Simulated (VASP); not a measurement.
Input of a VASP 6.6.1 run:

INCAR

```
PREC = Accurate ; ENCUT = 500
EDIFF = 1E-6 ; ISMEAR = 0
SIGMA = 0.1 ; LREAL = F
LASPH = T ; NELM = 120
ALGO = Normal ; ISIF = 2
LWAVE = F ; LCHARG = F
GGA = CA ; NBANDS = 16
GGA_COMPAT = F
```

Contents of KPOINTS:

```
regular mesh
0
Gamma
  6 6 6
```

The input POSCAR:

```
InP
1.0
    0.0000000000      2.9450000000      2.9450000000
    2.9450000000      0.0000000000      2.9450000000
    2.9450000000      2.9450000000      0.0000000000
In P
1 1
Direct
    0.0000000000      0.0000000000      0.0000000000
    0.2500000000      0.2500000000      0.2500000000
```

Potentials or basis: VASP PAW LDA potentials, release 64 (In_d, P).

The run is started by

```console
$ cat potpaw_LDA.64/In_d/POTCAR potpaw_LDA.64/P/POTCAR > POTCAR
$ mpirun -np 1 vasp_std > vasp.out
```

Question: Predict the band gap on the k mesh.

Answer: 0.43 eV.

Question: What does it give for the pressure?

Answer: -2.1 GPa.

Caveat: semilocal functionals underestimate gaps, and a narrow one can read as zero; spin-orbit coupling is left out, which moves the levels of the heavy elements.

Timing: the LDA single point behind this (2 atoms in its input) took 14 s of wall time on one MPI rank of AMD EPYC 7R43 (Zen 3). The host was shared, so the time is rough.
